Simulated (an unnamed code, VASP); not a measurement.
Given: the input of a run of the unnamed code on HgTe.

Contents of input.yaml:

```yaml
crystal:
  lattice:
    - [0.0, 3.2357886999, 3.2357886999]
    - [3.2357886999, 0.0, 3.2357886999]
    - [3.2357886999, 3.2357886999, 0.0]
  atoms:
    - { symbol: Hg, position: [0.0, 0.0, 0.0] }
    - { symbol: Te, position: [0.75, 0.75, 0.75] }
hamiltonian:
  xc: r2scan50
  pseudopotentials: { kind: paw }
kpoints:
  mp_grid: { grid: [4, 4, 4] }
scf:
  occupations: { method: fermi_dirac, width: 0.05 }
output:
  forces: true
  stress: true
  eigenvalues: true
```

Potentials or basis: unnamed-code PAW.

Command:

```sh
$ dft run input.yaml --threads 2 --pin off --max-ram 5632MiB --backend cpu --events-out ev --progress --plain --runs-dir out
```

Q: Set up the same calculation for VASP 6.6.1. Potentials there: VASP PAW PBE potentials, release 64 (Hg, Te).

A: As run (the cutoff follows the program's own potentials):

Contents of POSCAR:

```
HgTe
1.0
    0.0000000000      3.2357886999      3.2357886999
    3.2357886999      0.0000000000      3.2357886999
    3.2357886999      3.2357886999      0.0000000000
Hg Te
1 1
Direct
    0.0000000000      0.0000000000      0.0000000000
    0.7500000000      0.7500000000      0.7500000000
```

Contents of INCAR.step1:

```
SYSTEM = HgTe
PREC = Accurate
ENCUT = 520
EDIFF = 1E-5
ISMEAR = -1
SIGMA = 0.05
LREAL = .False.
LASPH = .True.
NELM = 100
ALGO = Normal
ISIF = 2
LWAVE = .True.
LCHARG = .False.
NBANDS = 16
GGA = PE
```

INCAR.step2

```
SYSTEM = HgTe
PREC = Accurate
ENCUT = 520
EDIFF = 1E-6
ISMEAR = -1
SIGMA = 0.05
LREAL = .False.
LASPH = .True.
NELM = 100
ALGO = Normal
ISIF = 2
LWAVE = .False.
LCHARG = .False.
METAGGA = R2SCAN
LHFCALC = .True.
AEXX = 0.5
LMIXTAU = .True.
PRECFOCK = Normal
NBANDS = 16
ISTART = 1
```

KPOINTS

```
Automatic mesh
0
Gamma
  4 4 4
  0 0 0
```

Potentials or basis: VASP PAW PBE potentials, release 64 (Hg, Te).

Run with:

```sh
$ cat potpaw_PBE.64/Hg/POTCAR potpaw_PBE.64/Te/POTCAR > POTCAR
$ cp INCAR.step1 INCAR
$ mpirun -np 1 vasp_std > vasp.out
$ cp INCAR.step2 INCAR
$ mpirun -np 1 vasp_std > vasp.out
```

Both were run:

|  | VASP | unnamed code | unnamed code less VASP |
| --- | --- | --- | --- |
| gap on the k mesh at the Fermi level (eV) | 2.08 | 2.18 | +0.093 |
| least direct gap on the mesh (eV) | 2.08 | 2.18 | +0.093 |
| pressure (GPa) | -0.2 | 0.3 | +0.53 |

VASP's potentials were made for PBE, not for r2SCAN50. VASP's potentials hold 18 valence electrons a cell and the unnamed code's 36, so a difference there can come from the potentials and not from the codes.

The k mesh is coarse, so the values compare programs but aren't converged. Spin-orbit coupling is off throughout.

Run times:

|  | unnamed code | VASP |
| --- | --- | --- |
| wall time | 20 s | not given |
| run on | 2 threads | 1 core |
| processor | Intel Xeon 6975P-C (Granite Rapids) | AMD EPYC 7R13 (Zen 3) |
| launch command | `dft run input.yaml --threads 2 --pin off --max-ram 5632MiB --backend cpu --events-out ev --progress --plain --runs-dir out` | `mpirun -np 1 vasp_std > vasp.out` |

Each time is that of a single run on a host shared with other jobs, which can slow it. A run may also have computed things that aren't shown. The unnamed code was a development build. These times show the scale of the cost.
